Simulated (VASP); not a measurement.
A run of VASP 6.6.1 is set up as follows.

The input INCAR:

```
  PREC = Accurate
  ENCUT = 700
  EDIFF = 1E-6
  ISMEAR = 0
  SIGMA = 0.1
  LREAL = False
  LASPH = True
  NELM = 120
  ALGO = Normal
  ISIF = 2
  LWAVE = False
  LCHARG = True
  GGA = PE
  LELF = True
  LVHAR = True
  NBANDS = 46
  GGA_COMPAT = False
```

KPOINTS

```
regular mesh
0
Gamma
  8 8 8
```

The input POSCAR:

```
RuRhC4N4
1.0
    5.8052475008      0.0000000000      0.0000000000
    0.0000000000      5.8052475008      0.0000000000
    0.0000000000      0.0000000000      5.8052475008
Ru Rh C N
1 1 4 4
Direct
    0.5000000000      0.5000000000      0.5000000000
    0.0000000000      0.0000000000      0.0000000000
    0.1918819607      0.1918819607      0.1918819607
    0.1918819607      0.8081180393      0.8081180393
    0.8081180393      0.1918819607      0.8081180393
    0.8081180393      0.8081180393      0.1918819607
    0.3111652796      0.3111652796      0.3111652796
    0.3111652796      0.6888347204      0.6888347204
    0.6888347204      0.3111652796      0.6888347204
    0.6888347204      0.6888347204      0.3111652796
```

Potentials or basis: VASP PAW PBE potentials, release 64 (Ru_sv, Rh_sv_GW, C, N).

Command:

```sh
$ cat potpaw_PBE.64/Ru_sv/POTCAR potpaw_PBE.64/Rh_sv_GW/POTCAR potpaw_PBE.64/C/POTCAR potpaw_PBE.64/N/POTCAR > POTCAR
$ mpirun -np 1 vasp_std > vasp.out
```

What does it give for the pressure?

0.0 GPa.

Estimate the band gap on the k mesh.

zero (an odd number of electrons rules out a gap without spin polarisation).

What does it give for the largest force?

0.270 eV/Å.

Forces on the atoms (eV/Å):
```
Ru   0.000  0.000  0.000
Rh   0.000  0.000  0.000
C   -0.134 -0.134 -0.134
C   -0.134  0.134  0.134
C    0.134 -0.134  0.134
C    0.134  0.134 -0.134
N    0.156  0.156  0.156
N    0.156 -0.156 -0.156
N   -0.156  0.156 -0.156
N   -0.156 -0.156  0.156
```

Caveat: an odd number of electrons without spin polarisation forces a metal; a magnetic or distorted state may lie lower.

Run time: the PBE single point behind this (10 atoms in its input) took 24 min of wall time on one MPI rank of AMD EPYC 7R43 (Zen 3). The host was shared, so the time is rough.
